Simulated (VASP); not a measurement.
# Os (Fm-3m) in VASP: notebook, part 2 of 2

VASP 6.6.1.

## Step 3: Single point, PBE (volume scaled by 0.97)

Input file INCAR:

```
SYSTEM = Os
  PREC = Accurate
  ENCUT = 520
  EDIFF = 1E-7
  ISMEAR = -1
  SIGMA = 0.05
  LREAL = .FALSE.
  LASPH = .TRUE.
  NELM = 100
  ALGO = Normal
  ISIF = 2
  LWAVE = .FALSE.
  LCHARG = .FALSE.
  GGA = PE
  NBANDS = 10
```

Input file KPOINTS:

```
regular mesh
0
G
  17 17 17
  0 0 0
```

Input file POSCAR:

```
Os
1.0
    0.0000000000      1.9087702774      1.9087702774
    1.9087702774      0.0000000000      1.9087702774
    1.9087702774      1.9087702774      0.0000000000
Os
1
Direct
    0.0000000000      0.0000000000      0.0000000000
```

Potentials or basis: VASP PAW PBE potentials, release 64 (Os).

Started as:

```console
$ cat potpaw_PBE.64/Os/POTCAR > POTCAR
$ mpirun -np 1 vasp_std > vasp.out
```

It took 15 s on 1 thread of Intel Xeon Platinum 8259CL at 2.50GHz (Skylake/Cascade Lake), shared host; peak memory 0.15 GiB.

The run converged. Its results:

- Free energy: -11.0922 eV
- Pressure: 12.9 GPa
- Band gap on the k mesh: zero (band 4 reaches 11.87 eV, above the bottom of band 5 at 7.89 eV)

Levels at points of the mesh, in eV from the Fermi level:
```tsv
k point	band 2	band 3	band 4	band 5	band 6	band 7
(0.00, 0.00, 0.00)	-3.03	-3.03	-3.03	0.05	0.05	14.24
```

Caveat: the cell differs from its parent crystal (volume scaled by 0.97); spin-orbit coupling is left out, which moves the levels of the heavy elements.

## Step 4: Single point, PBE

This run uses another cell than the first one, of 14.34 Å³/atom, 1.063 times its volume.

Input file INCAR:

```
ALGO     = Normal         # electronic algorithm
EDIFF    = 1E-7           # SCF threshold, eV
ENCUT    = 520            # plane-wave cutoff, eV
GGA      = PE             # functional
ISIF     = 2              # what is computed and relaxed
ISMEAR   = -1             # smearing method
LASPH    = True           # aspherical terms in the spheres
LCHARG   = True           # write CHGCAR
LELF     = True           # ELF
LREAL    = False          # projectors in reciprocal space
LVHAR    = True         
LWAVE    = False          # write WAVECAR
NBANDS   = 10             # bands
NELM     = 60             # most SCF steps
PREC     = Accurate       # precision mode
SIGMA    = 0.05           # smearing width, eV
```

Input file KPOINTS:

```
k-points
0
Gamma
  17 17 17
```

Input file POSCAR:

```
Os
1.0
    0.0000000000      1.9282488705      1.9282488705
    1.9282488705      0.0000000000      1.9282488705
    1.9282488705      1.9282488705      0.0000000000
Os
1
Direct
    0.0000000000      0.0000000000      0.0000000000
```

Started as:

```console
$ cat potpaw_PBE.64/Os/POTCAR > POTCAR
$ mpirun -np 1 vasp_std > vasp.out
```

It took 15 s on 1 thread of Intel Xeon Platinum 8259CL at 2.50GHz (Skylake/Cascade Lake), shared host; peak memory 0.14 GiB.

The run converged. Its results:

```yaml
Free_energy: -11.1092 eV
Pressure: -0.1 GPa
Band_gap_on_the_k_mesh: zero (band 4 reaches 11.28 eV, above the bottom of band 5 at 7.51 eV)
```

Levels at points of the mesh, in eV from the Fermi level:
| k point | band 1 | band 2 | band 3 | band 4 | band 5 | band 6 | band 7 | band 8 |
| --- | --- | --- | --- | --- | --- | --- | --- | --- |
| (0.00, 0.00, 0.00) | -10.61 | -2.90 | -2.90 | -2.90 | 0.04 | 0.04 | 14.26 | 19.94 |

Caveat: spin-orbit coupling is left out, which moves the levels of the heavy elements.

## Step 5: Single point, PBE (volume scaled by 1.06)

Input file INCAR:

```
SYSTEM = Os
ALGO = Normal
EDIFF = 1E-6
ENCUT = 520
GGA = PE
ISIF = 2
ISMEAR = -1
LASPH = .TRUE.
LCHARG = .FALSE.
LREAL = .FALSE.
LWAVE = .FALSE.
NBANDS = 10
NELM = 80
PREC = Accurate
SIGMA = 0.05
```

Input file KPOINTS:

```
k-points
0
G
  17 17 17
  0 0 0
```

Input file POSCAR:

```
Os
1.0
    0.0000000000      1.9660672732      1.9660672732
    1.9660672732      0.0000000000      1.9660672732
    1.9660672732      1.9660672732      0.0000000000
Os
1
Direct
    0.0000000000      0.0000000000      0.0000000000
```

Potentials or basis: VASP PAW PBE potentials, release 64 (Os).

Started as:

```console
$ cat potpaw_PBE.64/Os/POTCAR > POTCAR
$ mpirun -np 1 vasp_std > vasp.out
```

OUTCAR:

```text
SYSTEM = Os
   EDIFF = 1E-6
   ENCUT = 520
   GGA = PE
   ISIF = 2
   ISMEAR = -1
   LASPH = .TRUE.
   LREAL = .FALSE.
   NELM = 80
   PREC = Accurate

 ion  position               nearest neighbor table
   1  0.000  0.000  0.000-

  LATTYP: Found a face centered cubic cell.
 ALAT       =     3.9321345464

  Lattice vectors:

 A1 = (   0.0000000000,   1.9660672732,   1.9660672732)
 A2 = (   1.9660672732,   0.0000000000,   1.9660672732)
[... 491 lines left out ...]
     10      29.7719      0.00000

 [... further k-points ...]

------------------------ aborting loop because EDIFF is reached ----------------------------------------

  FORCE on cell =-STRESS in cart. coord.  units (eV):
  Direction    XX          YY          ZZ          XY          YZ          ZX
  --------------------------------------------------------------------------------------
  -------------------------------------------------------------------------------------
  Total       -1.9112941     -1.9112941     -1.9112941      0.0000000      0.0000000      0.0000000
  in kB     -201.4712099   -201.4712099   -201.4712099      0.0000000      0.0000000      0.0000000
  external PRESSURE =    -201.4712099 kB  Pullay stress =       0.0000000 kB

 VOLUME and BASIS-vectors are now :
 -----------------------------------------------------------------------------
  energy-cutoff  :      520.00
  volume of cell :       15.20
      direct lattice vectors                 reciprocal lattice vectors
     0.000000000  1.966067273  1.966067273    -0.254314797  0.254314797  0.254314797
     1.966067273  0.000000000  1.966067273     0.254314797 -0.254314797  0.254314797
     1.966067273  1.966067273  0.000000000     0.254314797  0.254314797 -0.254314797

 POSITION                                       TOTAL-FORCE (eV/Angst)
 -----------------------------------------------------------------------------------
      0.00000      0.00000      0.00000         0.000000      0.000000      0.000000
 -----------------------------------------------------------------------------------
    total drift:                               -0.000000      0.000000     -0.000000

  FREE ENERGIE OF THE ION-ELECTRON SYSTEM (eV)
  ---------------------------------------------------
  free  energy   TOTEN  =       -11.0523935110 eV

  energy  without entropy=      -11.0421689402  energy(sigma->0) =      -11.04728123
```

OSZICAR:

```text
N       E                     dE             d eps       ncg     rms          rms(c)
DAV:   1     0.340006370842E+02    0.34001E+02   -0.41463E+03  3396   0.737E+02
DAV:   2    -0.107476729086E+02   -0.44748E+02   -0.41301E+02  3400   0.193E+02
DAV:   3    -0.117977500053E+02   -0.10501E+01   -0.10435E+01  3900   0.279E+01
DAV:   4    -0.118003859677E+02   -0.26360E-02   -0.26347E-02  3604   0.155E+00
DAV:   5    -0.118003952826E+02   -0.93149E-05   -0.93160E-05  3676   0.841E-02    0.136E+01
DAV:   6    -0.112049871180E+02    0.59541E+00   -0.74927E-01  3956   0.683E+00    0.564E+00
DAV:   7    -0.110563631938E+02    0.14862E+00   -0.44294E-01  4084   0.497E+00    0.296E-01
DAV:   8    -0.110538381766E+02    0.25250E-02   -0.20261E-03  3430   0.360E-01    0.226E-01
DAV:   9    -0.110524025983E+02    0.14356E-02   -0.78896E-04  3612   0.285E-01    0.180E-02
DAV:  10    -0.110523985845E+02    0.40138E-05   -0.91421E-06  3594   0.215E-02    0.846E-03
DAV:  11    -0.110523935917E+02    0.49928E-05   -0.11044E-06  2702   0.157E-02    0.228E-03
DAV:  12    -0.110523935110E+02    0.80697E-07   -0.16085E-08  1734   0.108E-03
   1 F= -.11052394E+02 E0= -.11047281E+02  d E =-.102246E-01
```

Wall time 14 s (1 thread of Intel Xeon Platinum 8259CL at 2.50GHz (Skylake/Cascade Lake), shared host); peak memory 0.16 GiB.

Results:

```yaml
Free_energy: -11.0524 eV
Pressure: -20.1 GPa
Band_gap_on_the_k_mesh: zero (band 4 reaches 10.22 eV, above the bottom of band 5 at 6.80 eV)
```

Caveat: the cell differs from its parent crystal (volume scaled by 1.06); spin-orbit coupling is left out, which moves the levels of the heavy elements.

## Step 6: The runs side by side

| cell | gap on the mesh (eV) | pressure (GPa) |
| --- | --- | --- |
| a = 2.672 Å, angles 60.0°, 1 atom | none | 28.2 |
| a = 2.699 Å, angles 60.0°, 1 atom | none | 12.9 |
| a = 2.727 Å, angles 60.0°, 1 atom | none | -0.1 |
| a = 2.780 Å, angles 60.0°, 1 atom | none | -20.1 |

Alike in all rows: task single point; level PBE; potentials or basis VASP PAW PBE potentials, release 64 (Os); no spin polarisation; k mesh 17 × 17 × 17; cutoff (eV) 520; smearing fermi-dirac 0.05 eV.

Caveats: spin-orbit coupling is left out, which moves the levels of the heavy elements.

Absolute energies hang on the potentials; compare differences alone.
